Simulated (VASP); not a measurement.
# MoS in VASP: single point with revPBE

Aim: the single point of MoS with revPBE.

Everything below comes from runs of VASP 6.6.1. Logs are shortened: lines on timing, memory, paths and dates and some standing lists are left out, and cuts for length are marked.

## 1. The cell of the first run

The cell holds a slab with vacuum, 4 atoms: a = 3.143 Å, b = 3.143 Å, c = 21.283 Å, α = 90.00°, β = 90.00°, γ = 120.00°.

## 2. Single point, revPBE

INCAR

```
SYSTEM = MoS
  PREC = Accurate
  ENCUT = 400
  EDIFF = 1E-6
  ISMEAR = 0
  SIGMA = 0.05
  LREAL = .FALSE.
  LASPH = .TRUE.
  NELM = 120
  ALGO = Normal
  ISIF = 2
  LWAVE = .FALSE.
  LCHARG = .FALSE.
  LDIPOL = .TRUE.
  IDIPOL = 3
  DIPOL = 0.5 0.5 0.500
  GGA = RE
  NBANDS = 28
  GGA_COMPAT = .FALSE.
  NELMDL = -8
```

KPOINTS

```
regular mesh
0
G
  9 9 1
  0 0 0
```

POSCAR

```
MoS
1.0
    3.1431208273      0.0000000000      0.0000000000
   -1.5715604137      2.7220224836      0.0000000000
    0.0000000000      0.0000000000     21.2832906737
Mo S
2 2
Direct
    0.6666666667      0.3333333333      0.3523891167
    0.3333333333      0.6666666667      0.6476108833
    0.3333333333      0.6666666667      0.4255867827
    0.0000000000      0.0000000000      0.5743881339
```

Potentials or basis: VASP PAW PBE potentials, release 64 (Mo_sv, S).

Launch:

```bash
$ cat potpaw_PBE.64/Mo_sv/POTCAR potpaw_PBE.64/S/POTCAR > POTCAR
$ mpirun -np 1 vasp_std > vasp.out
```

OUTCAR:

```text
SYSTEM = MoS
   PREC = Accurate
   ENCUT = 400
   EDIFF = 1E-6
   ISMEAR = 0
   LREAL = .FALSE.
   LASPH = .TRUE.
   NELM = 120
   ISIF = 2
   GGA = RE
   NELMDL = -8

 ion  position               nearest neighbor table
   1  0.667  0.333  0.352-   3 2.39   3 2.39   3 2.39
   2  0.333  0.667  0.648-   4 2.39   4 2.39   4 2.39
   3  0.333  0.667  0.426-   1 2.39   1 2.39   1 2.39
   4  0.000  0.000  0.574-   2 2.39   2 2.39   2 2.39

  LATTYP: Found a hexagonal cell.
 ALAT       =     3.1431208273
 C/A-ratio  =     6.7713880067

  Lattice vectors:

 A1 = (   3.1431208273,   0.0000000000,   0.0000000000)
 A2 = (  -1.5715604137,   2.7220224836,   0.0000000000)
 A3 = (   0.0000000000,   0.0000000000,  21.2832906737)

Analysis of symmetry for initial positions (statically):
=====================================================================
 Subroutine PRICEL returns:
 Original cell was already a primitive cell.

 Routine SETGRP: Setting up the symmetry group for a
 hexagonal supercell.

 Subroutine GETGRP returns: Found  6 space group operations
 (whereof  6 operations were pure point group operations)
 out of a pool of 24 trial point group operations.

The static configuration has the point symmetry C_3v.

Analysis of symmetry for dynamics (positions and initial velocities):
=====================================================================
 Subroutine PRICEL returns:
 Original cell was already a primitive cell.

 Routine SETGRP: Setting up the symmetry group for a
 hexagonal supercell.

 Subroutine GETGRP returns: Found  6 space group operations
 (whereof  6 operations were pure point group operations)
 out of a pool of 24 trial point group operations.

The dynamic configuration has the point symmetry C_3v.

 Subroutine INISYM returns: Found  6 space group operations
 (whereof  6 operations are pure point group operations),
 and found     1 'primitive' translations

----------------------------------------------------------------------------------------

                                     Primitive cell

  volume of cell :     182.0923

  direct lattice vectors                    reciprocal lattice vectors
     3.143120827  0.000000000  0.000000000     0.318155125  0.183686947  0.000000000
    -1.571560414  2.722022484  0.000000000     0.000000000  0.367373894  0.000000000
     0.000000000  0.000000000 21.283290674     0.000000000  0.000000000  0.046985216

  length of vectors
     3.143120827  3.143120827 21.283290674     0.367373894  0.367373894  0.046985216

  position of ions in fractional coordinates (direct lattice)
     0.666666667  0.333333333  0.352389117
     0.333333333  0.666666667  0.647610883
     0.333333333  0.666666667  0.425586783
     0.000000000  0.000000000  0.574388134

  ion indices of the primitive-cell ions
   primitive index   ion index
                 1           1
                 2           2
                 3           3
                 4           4

----------------------------------------------------------------------------------------

 KPOINTS: regular mesh

Automatic generation of k-mesh.
 Grid dimensions read from file:
 generate k-points for:    9    9    1

 Generating k-lattice:

  Cartesian coordinates                     Fractional coordinates (reciprocal lattice)
     0.035350569  0.020409661  0.000000000     0.111111111  0.000000000  0.000000000
     0.000000000  0.040819322  0.000000000     0.000000000  0.111111111  0.000000000
     0.000000000  0.000000000  0.046985216     0.000000000  0.000000000  1.000000000

  Length of vectors
     0.040819322  0.040819322  0.046985216

  Shift w.r.t. Gamma in fractional coordinates (k-lattice)
     0.000000000  0.000000000  0.000000000

 Subroutine IBZKPT returns following result:
 ===========================================

 Found     12 irreducible k-points:

 Following reciprocal coordinates:
            Coordinates               Weight
  0.000000  0.000000  0.000000      1.000000
  0.111111  0.000000  0.000000      6.000000
  0.222222  0.000000  0.000000      6.000000
  0.333333  0.000000  0.000000      6.000000
  0.444444  0.000000  0.000000      6.000000
  0.111111  0.111111  0.000000      6.000000
  0.222222  0.111111  0.000000     12.000000
  0.333333  0.111111  0.000000     12.000000
  0.444444  0.111111  0.000000      6.000000
  0.222222  0.222222  0.000000      6.000000
  0.333333  0.222222  0.000000     12.000000
  0.333333  0.333333  0.000000      2.000000
   k-points           NKPTS =     12   k-points in BZ     NKDIM =     12   number of bands    NBANDS=     28
   number of dos      NEDOS =    301   number of ions     NIONS =      4
   total plane-waves  NPLWV =  80640
   dimension x,y,z NGX =    24 NGY =   24 NGZ =  140
   dimension x,y,z NGXF=    48 NGYF=   48 NGZF=  280
   ions per type =               2   2
   NGX,Y,Z   is equivalent  to a cutoff of  12.69, 12.69, 10.94 a.u.
   NGXF,Y,Z  is equivalent  to a cutoff of  25.39, 25.39, 21.87 a.u.
 SYSTEM =  MoS
   PREC   = accura    normal or accurate (medium, high low for compatibility)
   ISTART =      0    job   : 0-new  1-cont  2-samecut
   ICHARG =      2    charge: 1-file 2-atom 10-const
   ISPIN  =      1    spin polarized calculation?
   LNONCOLLINEAR =      F non collinear calculations
   LSORBIT =      F    spin-orbit coupling
   LASPH  =      T    aspherical Exc in radial PAW
   ENCUT  =  400.0 eV  29.40 Ry    5.42 a.u.   5.13  5.13 34.71*2*pi/ulx,y,z
   NELM   =    120;   NELMIN=  2; NELMDL= -8     # of ELM steps
   EDIFF  = 0.1E-05   stopping-criterion for ELM
   LREAL  =      F    real-space projection
   EDIFFG = 0.1E-04   stopping-criterion for IOM
   NSW    =      0    number of steps for IOM
   IBRION =     -1    ionic relax: 0-MD 1-quasi-New 2-CG
   NFREE  =      0    steps in history (QN), initial steepest desc. (CG)
   ISIF   =      2    stress and relaxation
   ISYM   =      2    0-nonsym 1-usesym 2-fastsym
   POTIM  = 0.5000    time-step for ionic-motion
   TEBEG  =    0.0;   TEEND  =   0.0 temperature during run
   PSTRESS=    0.0 pullay stress
   NELECT =      40.0000    total number of electrons
   NUPDOWN=      -1.0000    fix difference up-down
   EMIN   =  10.00;   EMAX   =-10.00  energy-range for DOS
   EFERMI =   0.00;   METHOD = LEGACY
   ISMEAR =     0;   SIGMA  =   0.05  broadening in eV -4-tet -1-fermi 0-gaus
   EFERMI_NEDOS =   21; number of points for ismear=-14 and -15
   IALGO  =     38    algorithm
   IMIX   =      4    mixing-type and parameters
     AMIX     =   0.40;   BMIX     =  1.00
     AMIX_MAG =   1.60;   BMIX_MAG =  1.00
  volume/ion in A,a.u.               =      45.52       307.20
  Fermi-wavevector in a.u.,A,eV,Ry     =   0.987789  1.866651 13.275581  0.975728
  Thomas-Fermi vector in A             =   2.119269
   LORBIT       =      0    0 simple, 1 ext, 2 COOP (PROOUT), +10 PAW based schemes
   GGA     = RE    functional components
   LHFCALC =     F    Hartree Fock is set to
   AEXX    =    0.0000 exact exchange contribution
   IVDW    =     0    specifies the selected vdW correction
   LEPSILON=     F    determine dielectric tensor
   LRPA    =     F    only Hartree local field effects (RPA)
 non-spin polarized calculation
 Gauss-broadening in eV      SIGMA  =   0.05
  energy-cutoff  :      400.00
  volume of cell :      182.09
 maximum number of plane-waves:      3331
 NGX is ok and might be reduce to    24

 dipolmoment           0.000000      0.000000      0.000115 electrons x Angstroem

 number of electron      40.0000000 magnetization

 dipolmoment           0.000000      0.000000     -0.000294 electrons x Angstroem

 Free energy of the ion-electron system (eV)
  ---------------------------------------------------
  ext. energy  EPLUGINS =         0.00000000
  ---------------------------------------------------
  free energy    TOTEN  =       -27.73972607 eV

  energy without entropy =      -27.73554548  energy(sigma->0) =      -27.73763577

 E-fermi :   0.8207     XC(G=0):  -5.3789

 val. band max:        0.8015956934   @ k =   0.4444   0.0000   0.0000
 cond. band min:       0.8254175844   @ k =   0.1111   0.1111   0.0000
 fundamental gap:      0.0238218910
 Fermi energy:         0.8206734353

 k-point     1 :       0.0000    0.0000    0.0000
  band No.  band energies     occupation
      1     -60.3283      2.00000
      2     -60.3198      2.00000
      3     -34.4945      2.00000
      4     -34.4832      2.00000
      5     -34.1802      2.00000
      6     -34.1802      2.00000
[... 20 lines left out ...]
     27       3.6405      0.00000
     28       3.6405      0.00000

 k-point     2 :       0.1111    0.0000    0.0000
  band No.  band energies     occupation
      1     -60.3235      2.00000
      2     -60.3151      2.00000
      3     -34.4873      2.00000
      4     -34.4760      2.00000
      5     -34.2249      2.00000
      6     -34.2184      2.00000
[... 20 lines left out ...]
     27       3.6405      0.00000
     28       3.7559      0.00000

 k-point     3 :       0.2222    0.0000    0.0000
  band No.  band energies     occupation
      1     -60.3114      2.00000
      2     -60.3029      2.00000
      3     -34.4690      2.00000
      4     -34.4578      2.00000
      5     -34.3375      2.00000
      6     -34.3310      2.00000
[... 20 lines left out ...]
     27       3.9089      0.00000
     28       4.1932      0.00000

 k-point     4 :       0.3333    0.0000    0.0000
  band No.  band energies     occupation
      1     -60.2976      2.00000
      2     -60.2891      2.00000
      3     -34.4728      2.00000
      4     -34.4656      2.00000
      5     -34.4386      2.00000
      6     -34.4281      2.00000
[... 206 lines left out ...]
     27       5.5579      0.00000
     28       5.7620      0.00000

 k-point    11 :       0.3333    0.2222    0.0000
  band No.  band energies     occupation
      1     -60.2846      2.00000
      2     -60.2761      2.00000
      3     -34.5022      2.00000
      4     -34.4958      2.00000
      5     -34.4237      2.00000
      6     -34.4124      2.00000
[... 20 lines left out ...]
     27       6.3302      0.00000
     28       6.5579      0.00000

 k-point    12 :       0.3333    0.3333    0.0000
  band No.  band energies     occupation
      1     -60.2822      2.00000
      2     -60.2737      2.00000
      3     -34.4572      2.00000
      4     -34.4508      2.00000
      5     -34.4330      2.00000
      6     -34.4266      2.00000
[... 20 lines left out ...]
     27       6.6963      0.00000
     28       6.8815      0.00000

------------------------ aborting loop because EDIFF is reached ----------------------------------------

 vacuum level on the upper side and lower side of the slab       (xc-potential included)        -0.279        -0.272

  FORCE on cell =-STRESS in cart. coord.  units (eV):
  Direction    XX          YY          ZZ          XY          YZ          ZX
  --------------------------------------------------------------------------------------
  -------------------------------------------------------------------------------------
  Total       -6.1988747     -6.1988747     -1.9654375      0.0000000      0.0000000     -0.0000000
  in kB      -54.5421028    -54.5421028    -17.2933152      0.0000000      0.0000000     -0.0000000
  external PRESSURE =     -42.1258403 kB  Pullay stress =       0.0000000 kB

 VOLUME and BASIS-vectors are now :
 -----------------------------------------------------------------------------
  energy-cutoff  :      400.00
  volume of cell :      182.09
      direct lattice vectors                 reciprocal lattice vectors
     3.143120827  0.000000000  0.000000000     0.318155125  0.183686947  0.000000000
    -1.571560414  2.722022484  0.000000000     0.000000000  0.367373894  0.000000000
     0.000000000  0.000000000 21.283290674     0.000000000  0.000000000  0.046985216

 POSITION                                       TOTAL-FORCE (eV/Angst)
 -----------------------------------------------------------------------------------
      1.57156      0.90734      7.50000         0.000000     -0.000000      0.707345
     -0.00000      1.81468     13.78329         0.000000      0.000000     -0.719808
     -0.00000      1.81468      9.05789        -0.000000      0.000000     -0.859311
      0.00000      0.00000     12.22487        -0.000000      0.000000      0.871774
 -----------------------------------------------------------------------------------
    total drift:                                0.000000     -0.000000      0.000096

  FREE ENERGIE OF THE ION-ELECTRON SYSTEM (eV)
  ---------------------------------------------------
  free  energy   TOTEN  =       -27.7397260653 eV

  energy  without entropy=      -27.7355454794  energy(sigma->0) =      -27.73763577

 vacuum level on the upper side and lower side of the slab         4.699         4.705
```

Run time: 2.1 min. Hardware: 1 thread of Intel Xeon 8481C, shared host; peak memory 0.27 GiB.

What came out:

```
Free energy            : -27.7397 eV
Largest force          : 0.872 eV/Å
Band gap on the k mesh : zero (bands 20 and 21 overlap by 0.10 eV)
```

Forces in eV/Å, atoms in the order of the input:
```
Mo   0.000  0.000  0.707
Mo   0.000  0.000 -0.720
S    0.000  0.000 -0.859
S    0.000  0.000  0.872
```

Levels at points of the mesh, in eV from the Fermi level:
| k point | band 17 | band 18 | band 19 | band 20 | band 21 | band 22 | band 23 | band 24 |
| --- | --- | --- | --- | --- | --- | --- | --- | --- |
| (0.00, 0.00, 0.00) | -1.15 | -0.56 | -0.51 | 0.10 | 0.10 | 0.11 | 0.11 | 0.15 |

Caveat: the PAW data sets were made with another functional, which shifts forces and pressure a little.

The gap in the log of VASP goes by the Fermi energy; the results here count the filled bands.